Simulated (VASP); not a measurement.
# NaLa3 (Pm-3m) in VASP: notebook

The runs below take NaLa3 through single point, with PBE.

Everything below comes from runs of VASP 6.6.1. Logs are shortened: lines on timing, memory, paths and dates and some standing lists are left out, and cuts for length are marked.

## 1. The cell of the first run

It takes space group Pm-3m (No. 221, cubic). The conventional cell has a = 5.161 Å, b = 5.161 Å, c = 5.161 Å, α = 90.00°, β = 90.00°, γ = 90.00°. Within 4.8 Å of Na (site symmetry m-3m) lie 12 La at 3.65 Å. La (site symmetry 4/mmm) has 4 Na at 3.65 Å and 8 La at 3.65 Å within 4.8 Å.

## 2. Single point, PBE

Contents of INCAR:

```
PREC = Accurate
ENCUT = 500
EDIFF = 1E-6
ISMEAR = -1
SIGMA = 0.1
LREAL = F
LASPH = T
NELM = 200
ALGO = Normal
ISIF = 2
LWAVE = F
LCHARG = F
GGA = PE
NBANDS = 28
GGA_COMPAT = F
LMAXMIX = 6
```

Contents of KPOINTS:

```
regular mesh
0
Gamma
  5 5 5
```

Contents of POSCAR:

```
NaLa3
1.0
    5.1611296079      0.0000000000      0.0000000000
    0.0000000000      5.1611296079      0.0000000000
    0.0000000000      0.0000000000      5.1611296079
Na La
1 3
Direct
    0.0000000000      0.0000000000      0.0000000000
    0.5000000000      0.0000000000      0.5000000000
    0.0000000000      0.5000000000      0.5000000000
    0.5000000000      0.5000000000      0.0000000000
```

Potentials or basis: VASP PAW PBE potentials, release 64 (Na_pv, La).

Launch:

```bash
$ cat potpaw_PBE.64/Na_pv/POTCAR potpaw_PBE.64/La/POTCAR > POTCAR
$ mpirun -np 1 vasp_std > vasp.out
```

OUTCAR:

```text
PREC = Accurate
   ENCUT = 500
   EDIFF = 1E-6
   ISMEAR = -1
   LREAL = F
   LASPH = T
   NELM = 200
   ISIF = 2
   GGA = PE

 ion  position               nearest neighbor table
   1  0.000  0.000  0.000-
   2  0.500  0.000  0.500-   3 3.65   4 3.65   4 3.65   3 3.65   4 3.65   4 3.65   3 3.65   3 3.65

   3  0.000  0.500  0.500-   2 3.65   4 3.65   4 3.65   2 3.65   2 3.65   4 3.65   4 3.65   2 3.65

   4  0.500  0.500  0.000-   2 3.65   3 3.65   2 3.65   3 3.65   2 3.65   2 3.65   3 3.65   3 3.65

  LATTYP: Found a simple cubic cell.
 ALAT       =     5.1611296079

  Lattice vectors:

 A1 = (   5.1611296079,   0.0000000000,   0.0000000000)
 A2 = (   0.0000000000,   5.1611296079,   0.0000000000)
 A3 = (   0.0000000000,   0.0000000000,   5.1611296079)

Analysis of symmetry for initial positions (statically):
=====================================================================
 Subroutine PRICEL returns:
 Original cell was already a primitive cell.

 Routine SETGRP: Setting up the symmetry group for a
 simple cubic supercell.

 Subroutine GETGRP returns: Found 48 space group operations
 (whereof 48 operations were pure point group operations)
 out of a pool of 48 trial point group operations.

The static configuration has the point symmetry O_h .

Analysis of symmetry for dynamics (positions and initial velocities):
=====================================================================
 Subroutine PRICEL returns:
 Original cell was already a primitive cell.

 Routine SETGRP: Setting up the symmetry group for a
 simple cubic supercell.

 Subroutine GETGRP returns: Found 48 space group operations
 (whereof 48 operations were pure point group operations)
 out of a pool of 48 trial point group operations.

The dynamic configuration has the point symmetry O_h .

 Subroutine INISYM returns: Found 48 space group operations
 (whereof 48 operations are pure point group operations),
 and found     1 'primitive' translations

----------------------------------------------------------------------------------------

                                     Primitive cell

  volume of cell :     137.4783

  direct lattice vectors                    reciprocal lattice vectors
     5.161129608  0.000000000  0.000000000     0.193756033  0.000000000  0.000000000
     0.000000000  5.161129608  0.000000000     0.000000000  0.193756033  0.000000000
     0.000000000  0.000000000  5.161129608     0.000000000  0.000000000  0.193756033

  length of vectors
     5.161129608  5.161129608  5.161129608     0.193756033  0.193756033  0.193756033

  position of ions in fractional coordinates (direct lattice)
     0.000000000  0.000000000  0.000000000
     0.500000000  0.000000000  0.500000000
     0.000000000  0.500000000  0.500000000
     0.500000000  0.500000000  0.000000000

  ion indices of the primitive-cell ions
   primitive index   ion index
                 1           1
                 2           2
                 3           3
                 4           4

----------------------------------------------------------------------------------------

 KPOINTS: regular mesh

Automatic generation of k-mesh.
 Grid dimensions read from file:
 generate k-points for:    5    5    5

 Generating k-lattice:

  Cartesian coordinates                     Fractional coordinates (reciprocal lattice)
     0.038751207  0.000000000  0.000000000     0.200000000  0.000000000  0.000000000
     0.000000000  0.038751207  0.000000000     0.000000000  0.200000000  0.000000000
     0.000000000  0.000000000  0.038751207     0.000000000  0.000000000  0.200000000

  Length of vectors
     0.038751207  0.038751207  0.038751207

  Shift w.r.t. Gamma in fractional coordinates (k-lattice)
     0.000000000  0.000000000  0.000000000

 Subroutine IBZKPT returns following result:
 ===========================================

 Found     10 irreducible k-points:

 Following reciprocal coordinates:
            Coordinates               Weight
  0.000000  0.000000  0.000000      1.000000
  0.200000  0.000000  0.000000      6.000000
  0.400000  0.000000  0.000000      6.000000
  0.200000  0.200000  0.000000     12.000000
  0.400000  0.200000  0.000000     24.000000
  0.400000  0.400000  0.000000     12.000000
  0.200000  0.200000  0.200000      8.000000
  0.400000  0.200000  0.200000     24.000000
  0.400000  0.400000  0.200000     24.000000
  0.400000  0.400000  0.400000      8.000000
   k-points           NKPTS =     10   k-points in BZ     NKDIM =     10   number of bands    NBANDS=     28
   number of dos      NEDOS =    301   number of ions     NIONS =      4
   total plane-waves  NPLWV =  64000
   dimension x,y,z NGX =    40 NGY =   40 NGZ =   40
   dimension x,y,z NGXF=    80 NGYF=   80 NGZF=   80
   ions per type =               1   3
   NGX,Y,Z   is equivalent  to a cutoff of  12.88, 12.88, 12.88 a.u.
   NGXF,Y,Z  is equivalent  to a cutoff of  25.77, 25.77, 25.77 a.u.
 SYSTEM =  unknown system
   PREC   = accura    normal or accurate (medium, high low for compatibility)
   ISTART =      0    job   : 0-new  1-cont  2-samecut
   ICHARG =      2    charge: 1-file 2-atom 10-const
   ISPIN  =      1    spin polarized calculation?
   LNONCOLLINEAR =      F non collinear calculations
   LSORBIT =      F    spin-orbit coupling
   LASPH  =      T    aspherical Exc in radial PAW
   ENCUT  =  500.0 eV  36.75 Ry    6.06 a.u.   9.41  9.41  9.41*2*pi/ulx,y,z
   NELM   =    200;   NELMIN=  2; NELMDL= -5     # of ELM steps
   EDIFF  = 0.1E-05   stopping-criterion for ELM
   LREAL  =      F    real-space projection
   EDIFFG = 0.1E-04   stopping-criterion for IOM
   NSW    =      0    number of steps for IOM
   IBRION =     -1    ionic relax: 0-MD 1-quasi-New 2-CG
   NFREE  =      0    steps in history (QN), initial steepest desc. (CG)
   ISIF   =      2    stress and relaxation
   ISYM   =      2    0-nonsym 1-usesym 2-fastsym
   POTIM  = 0.5000    time-step for ionic-motion
   TEBEG  =    0.0;   TEEND  =   0.0 temperature during run
   PSTRESS=    0.0 pullay stress
   NELECT =      40.0000    total number of electrons
   NUPDOWN=      -1.0000    fix difference up-down
   EMIN   =  10.00;   EMAX   =-10.00  energy-range for DOS
   EFERMI =   0.00;   METHOD = LEGACY
   ISMEAR =    -1;   SIGMA  =   0.10  broadening in eV -4-tet -1-fermi 0-gaus
   EFERMI_NEDOS =   21; number of points for ismear=-14 and -15
   IALGO  =     38    algorithm
   IMIX   =      4    mixing-type and parameters
     AMIX     =   0.40;   BMIX     =  1.00
     AMIX_MAG =   1.60;   BMIX_MAG =  1.00
  volume/ion in A,a.u.               =      34.37       231.94
  Fermi-wavevector in a.u.,A,eV,Ry     =   1.084801  2.049977 16.011243  1.176793
  Thomas-Fermi vector in A             =   2.220900
   LORBIT       =      0    0 simple, 1 ext, 2 COOP (PROOUT), +10 PAW based schemes
   GGA     = PE    functional components
   LHFCALC =     F    Hartree Fock is set to
   AEXX    =    0.0000 exact exchange contribution
   IVDW    =     0    specifies the selected vdW correction
   LEPSILON=     F    determine dielectric tensor
   LRPA    =     F    only Hartree local field effects (RPA)
 non-spin polarized calculation
  energy-cutoff  :      500.00
  volume of cell :      137.48
 maximum number of plane-waves:      3519
 NGX is ok and might be reduce to    40

 number of electron      40.0000026 magnetization

 Free energy of the ion-electron system (eV)
  ---------------------------------------------------
  ext. energy  EPLUGINS =         0.00000000
  ---------------------------------------------------
  free energy    TOTEN  =       -15.12951400 eV

  energy without entropy =      -14.90577978  energy(sigma->0) =      -15.01764689

 E-fermi :   6.5230     XC(G=0):  -9.1780

 val. band max:        6.4434120119   @ k =   0.4000   0.2000   0.0000
 cond. band min:       6.5499992944   @ k =   0.4000   0.4000   0.2000
 fundamental gap:      0.1065872825
 Fermi energy:         6.5229880428

 k-point     1 :       0.0000    0.0000    0.0000
  band No.  band energies     occupation
      1     -26.3832      2.00000
      2     -26.1240      2.00000
      3     -26.1240      2.00000
      4     -17.1044      2.00000
      5     -17.1044      2.00000
      6     -17.1044      2.00000
[... 20 lines left out ...]
     27       8.3077      0.00000
     28       8.3171      0.00000

 k-point     2 :       0.2000    0.0000    0.0000
  band No.  band energies     occupation
      1     -26.3619      2.00000
      2     -26.1462      2.00000
      3     -26.1238      2.00000
      4     -17.1043      2.00000
      5     -17.1043      2.00000
      6     -17.1043      2.00000
[... 20 lines left out ...]
     27       8.1808      0.00000
     28       8.3100      0.00000

 k-point     3 :       0.4000    0.0000    0.0000
  band No.  band energies     occupation
      1     -26.3121      2.00000
      2     -26.1973      2.00000
      3     -26.1233      2.00000
      4     -17.1041      2.00000
      5     -17.1041      2.00000
      6     -17.1039      2.00000
[... 20 lines left out ...]
     27       7.9788      0.00000
     28       8.2249      0.00000

 k-point     4 :       0.2000    0.2000    0.0000
  band No.  band energies     occupation
      1     -26.3421      2.00000
      2     -26.1542      2.00000
      3     -26.1357      2.00000
      4     -17.1045      2.00000
      5     -17.1042      2.00000
      6     -17.1040      2.00000
[... 144 lines left out ...]
     27       8.1379      0.00000
     28       8.2049      0.00000

 k-point     9 :       0.4000    0.4000    0.2000
  band No.  band energies     occupation
      1     -26.2453      2.00000
      2     -26.2017      2.00000
      3     -26.1830      2.00000
      4     -17.1048      2.00000
      5     -17.1047      2.00000
      6     -17.1042      2.00000
[... 20 lines left out ...]
     27       8.1648      0.00000
     28       8.2716      0.00000

 k-point    10 :       0.4000    0.4000    0.4000
  band No.  band energies     occupation
      1     -26.2260      2.00000
      2     -26.2009      2.00000
      3     -26.2009      2.00000
      4     -17.1052      2.00000
      5     -17.1052      2.00000
      6     -17.1049      2.00000
[... 20 lines left out ...]
     27       8.0624      0.00000
     28       8.2537      0.00000

------------------------ aborting loop because EDIFF is reached ----------------------------------------

  FORCE on cell =-STRESS in cart. coord.  units (eV):
  Direction    XX          YY          ZZ          XY          YZ          ZX
  --------------------------------------------------------------------------------------
  -------------------------------------------------------------------------------------
  Total        1.4854437      1.4854437      1.4854437      0.0000000      0.0000000      0.0000000
  in kB       17.3114120     17.3114120     17.3114120      0.0000000      0.0000000      0.0000000
  external PRESSURE =      17.3114120 kB  Pullay stress =       0.0000000 kB

 VOLUME and BASIS-vectors are now :
 -----------------------------------------------------------------------------
  energy-cutoff  :      500.00
  volume of cell :      137.48
      direct lattice vectors                 reciprocal lattice vectors
     5.161129608  0.000000000  0.000000000     0.193756033  0.000000000  0.000000000
     0.000000000  5.161129608  0.000000000     0.000000000  0.193756033  0.000000000
     0.000000000  0.000000000  5.161129608     0.000000000  0.000000000  0.193756033

 POSITION                                       TOTAL-FORCE (eV/Angst)
 -----------------------------------------------------------------------------------
      0.00000      0.00000      0.00000         0.000000      0.000000      0.000000
      2.58056      0.00000      2.58056         0.000000      0.000000      0.000000
      0.00000      2.58056      2.58056         0.000000      0.000000      0.000000
      2.58056      2.58056      0.00000         0.000000      0.000000      0.000000
 -----------------------------------------------------------------------------------
    total drift:                                0.000000     -0.000000     -0.000000

  FREE ENERGIE OF THE ION-ELECTRON SYSTEM (eV)
  ---------------------------------------------------
  free  energy   TOTEN  =       -15.1295140013 eV

  energy  without entropy=      -14.9057797784  energy(sigma->0) =      -15.01764689
```

Wall time 61 s (1 thread of Intel Xeon 8481C, shared host); peak memory 0.26 GiB.

What came out:

| Item | Value |
| --- | --- |
| Free energy | -15.1295 eV |
| Pressure | 1.7 GPa |
| Band gap on the k mesh | zero (bands 20 and 21 overlap by 1.49 eV) |

Caveat: spin-orbit coupling is left out, which moves the levels of the heavy elements.

## 3. Single point, PBE

This run uses another cell than the first one, of 39.21 Å³/atom.

Contents of INCAR:

```
PREC     = Accurate       # precision mode
ENCUT    = 500            # plane-wave cutoff, eV
EDIFF    = 1E-6           # SCF threshold, eV
ISMEAR   = -1             # smearing method
SIGMA    = 0.1            # smearing width, eV
LREAL    = F              # projectors in reciprocal space
LASPH    = T              # aspherical terms in the spheres
NELM     = 200            # most SCF steps
ALGO     = Normal         # electronic algorithm
ISIF     = 2              # what is computed and relaxed
LWAVE    = F              # write WAVECAR
LCHARG   = F              # write CHGCAR
GGA      = PE             # functional
NBANDS   = 28             # bands
GGA_COMPAT= F            
LMAXMIX  = 6              # l up to which the mixer works
```

Contents of KPOINTS:

```
Automatic mesh
0
Gamma
  5 5 5
```

Contents of POSCAR:

```
NaLa3
1.0
    5.3928746033      0.0000000000      0.0000000000
    0.0000000000      5.3928746033      0.0000000000
    0.0000000000      0.0000000000      5.3928746033
Na La
1 3
Direct
    0.0000000000      0.0000000000      0.0000000000
    0.5000000000      0.0000000000      0.5000000000
    0.0000000000      0.5000000000      0.5000000000
    0.5000000000      0.5000000000      0.0000000000
```

Potentials or basis: VASP PAW PBE potentials, release 64 (Na_pv, La).

Launch:

```bash
$ cat potpaw_PBE.64/Na_pv/POTCAR potpaw_PBE.64/La/POTCAR > POTCAR
$ mpirun -np 1 vasp_std > vasp.out
```

Wall time 91 s (1 thread of Intel Xeon 8481C, shared host); peak memory 0.26 GiB.

The run converged. Its results:

```yaml
Free_energy: -15.1421 eV
Pressure: -1.3 GPa
Band_gap_on_the_k_mesh: zero (bands 20 and 21 overlap by 1.22 eV)
```

Levels at points of the mesh, in eV from the Fermi level:
```tsv
k point	band 18	band 19	band 20	band 21	band 22	band 23
(0.00, 0.00, 0.00)	-0.78	-0.78	-0.60	-0.60	-0.60	1.25
```

Caveat: spin-orbit coupling is left out, which moves the levels of the heavy elements.

The gap in the log of VASP goes by the Fermi energy; the results here count the filled bands.